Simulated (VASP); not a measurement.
# AlRh (P1) in VASP: notebook

Runs on AlRh. Level: LDA. Tasks: single point.

Program: VASP 6.6.1. These are calculated values, not measurements. Logs are shortened: lines on timing, memory, paths and dates and some standing lists are left out, and cuts for length are marked.

## 1. The cell of the first run

The typed cell holds 2 atoms: a = 2.977 Å, b = 2.977 Å, c = 2.977 Å, α = 90.00°, β = 90.00°, γ = 90.00°.

## 2. Single point, LDA

Input file INCAR:

```
SYSTEM = AlRh
  PREC = Accurate
  ENCUT = 500
  EDIFF = 1E-6
  ISMEAR = 1
  SIGMA = 0.1
  LREAL = .False.
  LASPH = .True.
  NELM = 120
  ALGO = Normal
  ISIF = 2
  LWAVE = .False.
  LCHARG = .False.
  GGA = CA
  NBANDS = 16
  GGA_COMPAT = .False.
```

Input file KPOINTS:

```
Automatic mesh
0
Gamma
  7 7 7
  0 0 0
```

Input file POSCAR:

```
AlRh
1.0
    2.9773200000      0.0000000000      0.0000000000
    0.0000000000      2.9773200000      0.0000000000
    0.0000000000      0.0000000000      2.9773200000
Al Rh
1 1
Direct
    0.0281400000      0.0348000000      0.9884900000
    0.5135800000      0.4083200000      0.4864700000
```

Potentials or basis: VASP PAW LDA potentials, release 64 (Al, Rh_pv).

Launch:

```bash
$ cat potpaw_LDA.64/Al/POTCAR potpaw_LDA.64/Rh_pv/POTCAR > POTCAR
$ mpirun -np 1 vasp_std > vasp.out
```

OUTCAR:

```text
SYSTEM = AlRh
   PREC = Accurate
   ENCUT = 500
   EDIFF = 1E-6
   ISMEAR = 1
   LREAL = .False.
   LASPH = .True.
   NELM = 120
   ISIF = 2
   GGA = CA

 ion  position               nearest neighbor table
   1  0.028  0.035  0.988-   2 2.35   2 2.36   2 2.40   2 2.41   2 2.79   2 2.79   2 2.83   2 2.84

   2  0.514  0.408  0.486-   1 2.35   1 2.36   1 2.40   1 2.41   1 2.79   1 2.79   1 2.83   1 2.84

  LATTYP: Found a simple cubic cell.
 ALAT       =     2.9773200000

  Lattice vectors:

 A1 = (   2.9773200000,   0.0000000000,   0.0000000000)
 A2 = (   0.0000000000,   2.9773200000,   0.0000000000)
 A3 = (   0.0000000000,   0.0000000000,   2.9773200000)

Analysis of symmetry for initial positions (statically):
=====================================================================
 Subroutine PRICEL returns:
 Original cell was already a primitive cell.

 Routine SETGRP: Setting up the symmetry group for a
 simple cubic supercell.

 Subroutine GETGRP returns: Found  1 space group operations
 (whereof  1 operations were pure point group operations)
 out of a pool of 48 trial point group operations.

The static configuration has the point symmetry C_1 .

Analysis of symmetry for dynamics (positions and initial velocities):
=====================================================================
 Subroutine PRICEL returns:
 Original cell was already a primitive cell.

 Routine SETGRP: Setting up the symmetry group for a
 simple cubic supercell.

 Subroutine GETGRP returns: Found  1 space group operations
 (whereof  1 operations were pure point group operations)
 out of a pool of 48 trial point group operations.

The dynamic configuration has the point symmetry C_1 .

 Subroutine INISYM returns: Found  1 space group operations
 (whereof  1 operations are pure point group operations),
 and found     1 'primitive' translations

----------------------------------------------------------------------------------------

                                     Primitive cell

  volume of cell :      26.3923

  direct lattice vectors                    reciprocal lattice vectors
     2.977320000  0.000000000  0.000000000     0.335872530  0.000000000  0.000000000
     0.000000000  2.977320000  0.000000000     0.000000000  0.335872530  0.000000000
     0.000000000  0.000000000  2.977320000     0.000000000  0.000000000  0.335872530

  length of vectors
     2.977320000  2.977320000  2.977320000     0.335872530  0.335872530  0.335872530

  position of ions in fractional coordinates (direct lattice)
     0.028140000  0.034800000  0.988490000
     0.513580000  0.408320000  0.486470000

  ion indices of the primitive-cell ions
   primitive index   ion index
                 1           1
                 2           2

----------------------------------------------------------------------------------------

 KPOINTS: Automatic mesh

Automatic generation of k-mesh.
 Grid dimensions read from file:
 generate k-points for:    7    7    7

 Generating k-lattice:

  Cartesian coordinates                     Fractional coordinates (reciprocal lattice)
     0.047981790  0.000000000  0.000000000     0.142857143  0.000000000  0.000000000
     0.000000000  0.047981790  0.000000000     0.000000000  0.142857143  0.000000000
     0.000000000  0.000000000  0.047981790     0.000000000  0.000000000  0.142857143

  Length of vectors
     0.047981790  0.047981790  0.047981790

  Shift w.r.t. Gamma in fractional coordinates (k-lattice)
     0.000000000  0.000000000  0.000000000

 Subroutine IBZKPT returns following result:
 ===========================================

 Found    172 irreducible k-points:

 Following reciprocal coordinates:
            Coordinates               Weight
  0.000000  0.000000  0.000000      1.000000
  0.142857  0.000000  0.000000      2.000000
  0.000000  0.142857  0.000000      2.000000
  0.000000  0.000000  0.142857      2.000000
  0.285714  0.000000  0.000000      2.000000
  0.000000  0.285714  0.000000      2.000000
[... 16 lines left out ...]
  0.000000 -0.285714  0.142857      2.000000
 -0.142857  0.000000  0.285714      2.000000
 [... further k-points ...]
   k-points           NKPTS =    172   k-points in BZ     NKDIM =    172   number of bands    NBANDS=     16
   number of dos      NEDOS =    301   number of ions     NIONS =      2
   total plane-waves  NPLWV =  13824
   dimension x,y,z NGX =    24 NGY =   24 NGZ =   24
   dimension x,y,z NGXF=    48 NGYF=   48 NGZF=   48
   ions per type =               1   1
   NGX,Y,Z   is equivalent  to a cutoff of  13.40, 13.40, 13.40 a.u.
   NGXF,Y,Z  is equivalent  to a cutoff of  26.80, 26.80, 26.80 a.u.
 SYSTEM =  AlRh
   PREC   = accura    normal or accurate (medium, high low for compatibility)
   ISTART =      0    job   : 0-new  1-cont  2-samecut
   ICHARG =      2    charge: 1-file 2-atom 10-const
   ISPIN  =      1    spin polarized calculation?
   LNONCOLLINEAR =      F non collinear calculations
   LSORBIT =      F    spin-orbit coupling
   LASPH  =      T    aspherical Exc in radial PAW
   ENCUT  =  500.0 eV  36.75 Ry    6.06 a.u.   5.43  5.43  5.43*2*pi/ulx,y,z
   NELM   =    120;   NELMIN=  2; NELMDL= -5     # of ELM steps
   EDIFF  = 0.1E-05   stopping-criterion for ELM
   LREAL  =      F    real-space projection
   EDIFFG = 0.1E-04   stopping-criterion for IOM
   NSW    =      0    number of steps for IOM
   IBRION =     -1    ionic relax: 0-MD 1-quasi-New 2-CG
   NFREE  =      0    steps in history (QN), initial steepest desc. (CG)
   ISIF   =      2    stress and relaxation
   ISYM   =      2    0-nonsym 1-usesym 2-fastsym
   POTIM  = 0.5000    time-step for ionic-motion
   TEBEG  =    0.0;   TEEND  =   0.0 temperature during run
   PSTRESS=    0.0 pullay stress
   NELECT =      18.0000    total number of electrons
   NUPDOWN=      -1.0000    fix difference up-down
   EMIN   =  10.00;   EMAX   =-10.00  energy-range for DOS
   EFERMI =   0.00;   METHOD = LEGACY
   ISMEAR =     1;   SIGMA  =   0.10  broadening in eV -4-tet -1-fermi 0-gaus
   EFERMI_NEDOS =   21; number of points for ismear=-14 and -15
   IALGO  =     38    algorithm
   IMIX   =      4    mixing-type and parameters
     AMIX     =   0.40;   BMIX     =  1.00
     AMIX_MAG =   1.60;   BMIX_MAG =  1.00
  volume/ion in A,a.u.               =      13.20        89.05
  Fermi-wavevector in a.u.,A,eV,Ry     =   1.441032  2.723155 28.253476  2.076572
  Thomas-Fermi vector in A             =   2.559709
   LORBIT       =      0    0 simple, 1 ext, 2 COOP (PROOUT), +10 PAW based schemes
   GGA     = CA    functional components
   LHFCALC =     F    Hartree Fock is set to
   AEXX    =    0.0000 exact exchange contribution
   IVDW    =     0    specifies the selected vdW correction
   LEPSILON=     F    determine dielectric tensor
   LRPA    =     F    only Hartree local field effects (RPA)
 non-spin polarized calculation
 Methfessel and Paxton  Order N= 1 SIGMA  =   0.10
  energy-cutoff  :      500.00
  volume of cell :       26.39
 maximum number of plane-waves:       691
 NGX is ok and might be reduce to    24
   NGX = 11   NGY = 11   NGZ = 11

 number of electron      18.0000006 magnetization

 Free energy of the ion-electron system (eV)
  ---------------------------------------------------
  ext. energy  EPLUGINS =         0.00000000
  ---------------------------------------------------
  free energy    TOTEN  =       -14.65124830 eV

  energy without entropy =      -14.65079836  energy(sigma->0) =      -14.65109832

 E-fermi :  11.2945     XC(G=0): -12.8450

 val. band max:       11.2845882725   @ k =   0.2857  -0.4286   0.4286
 cond. band min:      11.6347697496   @ k =   0.0000   0.0000   0.4286
 fundamental gap:      0.3501814772
 Fermi energy:        11.2944794460

 k-point     1 :       0.0000    0.0000    0.0000
  band No.  band energies     occupation
      1     -35.1731      2.00000
      2     -35.1720      2.00000
      3     -35.0669      2.00000
      4       0.6419      2.00000
      5       6.1989      2.00000
      6       6.3690      2.00000
[... 8 lines left out ...]
     15      24.3986      0.00000
     16      28.9001      0.00000

 k-point     2 :       0.1429    0.0000    0.0000
  band No.  band energies     occupation
      1     -35.2014      2.00000
      2     -35.1705      2.00000
      3     -35.0646      2.00000
      4       1.0301      2.00000
      5       6.3201      2.00000
      6       6.4936      2.00000
[... 8 lines left out ...]
     15      25.8085      0.00000
     16      28.3933      0.00000

 k-point     3 :       0.0000    0.1429    0.0000
  band No.  band energies     occupation
      1     -35.1708      2.00000
      2     -35.1699      2.00000
      3     -35.0949      2.00000
      4       1.0143      2.00000
      5       6.3063      2.00000
      6       6.4873      2.00000
[... 8 lines left out ...]
     15      25.4605      0.00000
     16      28.0362      0.00000

 k-point     4 :       0.0000    0.0000    0.1429
  band No.  band energies     occupation
      1     -35.2024      2.00000
      2     -35.1698      2.00000
      3     -35.0644      2.00000
      4       1.0303      2.00000
      5       6.3209      2.00000
      6       6.4933      2.00000
[... 8 lines left out ...]
     15      25.8141      0.00000
     16      28.3651      0.00000

 k-point     5 :       0.2857    0.0000    0.0000
  band No.  band energies     occupation
      1     -35.2670      2.00000
      2     -35.1652      2.00000
      3     -35.0592      2.00000
      4       2.1259      2.00000
      5       6.3678      2.00000
      6       6.7374      2.00000
[... 8 lines left out ...]
     15      26.3695      0.00000
     16      26.5318      0.00000

 k-point     6 :       0.0000    0.2857    0.0000
  band No.  band energies     occupation
      1     -35.1711      2.00000
      2     -35.1652      2.00000
      3     -35.1523      2.00000
      4       2.0620      2.00000
      5       6.4688      2.00000
      6       6.5634      2.00000
[... 8 lines left out ...]
     15      25.8752      0.00000
     16      25.8833      0.00000

 k-point     7 :       0.0000    0.0000    0.2857
  band No.  band energies     occupation
      1     -35.2682      2.00000
      2     -35.1644      2.00000
      3     -35.0588      2.00000
      4       2.1268      2.00000
      5       6.3682      2.00000
      6       6.7385      2.00000
[... 8 lines left out ...]
     15      26.3480      0.00000
     16      26.5717      0.00000

 k-point     8 :       0.4286    0.0000    0.0000
  band No.  band energies     occupation
      1     -35.3192      2.00000
      2     -35.1609      2.00000
      3     -35.0548      2.00000
      4       3.7182      2.00000
      5       5.4536      2.00000
      6       6.9520      2.00000
[... 8 lines left out ...]
     15      23.7559      0.00000
     16      25.3835      0.00000

 k-point     9 :       0.0000    0.4286    0.0000
  band No.  band energies     occupation
      1     -35.2115      2.00000
      2     -35.1611      2.00000
      3     -35.1580      2.00000
      4       3.5247      2.00000
      5       5.5791      2.00000
      6       6.7879      2.00000
[... 8 lines left out ...]
     15      23.6659      0.00000
     16      23.9311      0.00000
[... 172 lines left out ...]
 k-point    19 :       0.1429    0.0000    0.2857
  band No.  band energies     occupation
      1     -35.2651      2.00000
      2     -35.1930      2.00000
      3     -35.0566      2.00000
      4       2.4573      2.00000
      5       6.5281      2.00000
      6       6.8414      2.00000
[... 8 lines left out ...]
     15      24.8075      0.00000
     16      26.6084      0.00000

 k-point    20 :      -0.1429    0.2857    0.0000
  band No.  band energies     occupation
      1     -35.1943      2.00000
      2     -35.1631      2.00000
      3     -35.1545      2.00000
      4       2.4016      2.00000
      5       6.4779      2.00000
      6       6.8017      2.00000
[... 8 lines left out ...]
     15      25.0615      0.00000
     16      25.8784      0.00000

 k-point    21 :      -0.2857    0.0000    0.1429
  band No.  band energies     occupation
      1     -35.2639      2.00000
      2     -35.1940      2.00000
      3     -35.0568      2.00000
      4       2.4566      2.00000
      5       6.5288      2.00000
      6       6.8389      2.00000
[... 8 lines left out ...]
     15      24.7894      0.00000
     16      26.6026      0.00000

 k-point    22 :       0.0000    0.1429    0.2857
  band No.  band energies     occupation
      1     -35.2653      2.00000
      2     -35.1624      2.00000
      3     -35.0863      2.00000
      4       2.4480      2.00000
      5       6.4078      2.00000
      6       6.9679      2.00000
[... 8 lines left out ...]
     15      25.7891      0.00000
     16      26.3316      0.00000

 k-point    23 :       0.0000   -0.2857    0.1429
  band No.  band energies     occupation
      1     -35.1942      2.00000
      2     -35.1682      2.00000
      3     -35.1495      2.00000
      4       2.4026      2.00000
      5       6.4846      2.00000
      6       6.7972      2.00000
[... 8 lines left out ...]
     15      25.0761      0.00000
     16      25.8970      0.00000

 k-point    24 :      -0.1429    0.0000    0.2857
  band No.  band energies     occupation
      1     -35.2651      2.00000
      2     -35.1930      2.00000
      3     -35.0566      2.00000
      4       2.4572      2.00000
      5       6.5281      2.00000
      6       6.8414      2.00000
[... 8 lines left out ...]
     15      24.8075      0.00000
     16      26.6100      0.00000

 [... further k-points ...]
[... 5 lines left out ...]
  --------------------------------------------------------------------------------------
  -------------------------------------------------------------------------------------
  Total        1.1352846      0.0524150      1.1612443      0.4324384      0.0602279      0.0098126
  in kB       68.9189740      3.1819201     70.4948904     26.2517518      3.6562130      0.5956853
  external PRESSURE =      47.5319281 kB  Pullay stress =       0.0000000 kB

 VOLUME and BASIS-vectors are now :
 -----------------------------------------------------------------------------
  energy-cutoff  :      500.00
  volume of cell :       26.39
      direct lattice vectors                 reciprocal lattice vectors
     2.977320000  0.000000000  0.000000000     0.335872530  0.000000000  0.000000000
     0.000000000  2.977320000  0.000000000     0.000000000  0.335872530  0.000000000
     0.000000000  0.000000000  2.977320000     0.000000000  0.000000000  0.335872530

 POSITION                                       TOTAL-FORCE (eV/Angst)
 -----------------------------------------------------------------------------------
      0.08378      0.10361      2.94305        -0.398748     -2.320370     -0.055870
      1.52909      1.21570      1.44838         0.398748      2.320370      0.055870
 -----------------------------------------------------------------------------------
    total drift:                               -0.000141      0.000366      0.000194

  FREE ENERGIE OF THE ION-ELECTRON SYSTEM (eV)
  ---------------------------------------------------
  free  energy   TOTEN  =       -14.6512482977 eV

  energy  without entropy=      -14.6507983647  energy(sigma->0) =      -14.65109832
```

It took 33 s on 1 thread of Intel Xeon 6975P-C, shared host; peak memory 0.18 GiB.

Results:

```yaml
Free_energy: -14.6512 eV
Pressure: 4.8 GPa
Largest_force: 2.355 eV/Å
Band_gap_on_the_k_mesh: zero (band 9 reaches 12.48 eV, above the bottom of band 10 at 11.20 eV)
```

Forces in eV/Å, atoms in the order of the input:
```
Al  -0.399 -2.320 -0.056
Rh   0.399  2.320  0.056
```

Stress tensor (GPa, compression positive):
```
6.89 2.63 0.06
2.63 0.32 0.37
0.06 0.37 7.05
```

Levels at points of the mesh, in eV from the Fermi level:
```csv
k point,band 6,band 7,band 8,band 9,band 10,band 11,band 12,band 13
"(0.00, 0.00, 0.00)",-4.93,-1.86,-1.62,-1.62,5.27,5.28,5.45,9.79
```

Caveat: forces of over 1 eV/Å act on the atoms, so gaps and moduli don't describe the material at rest.

[end of part 1 of 2]
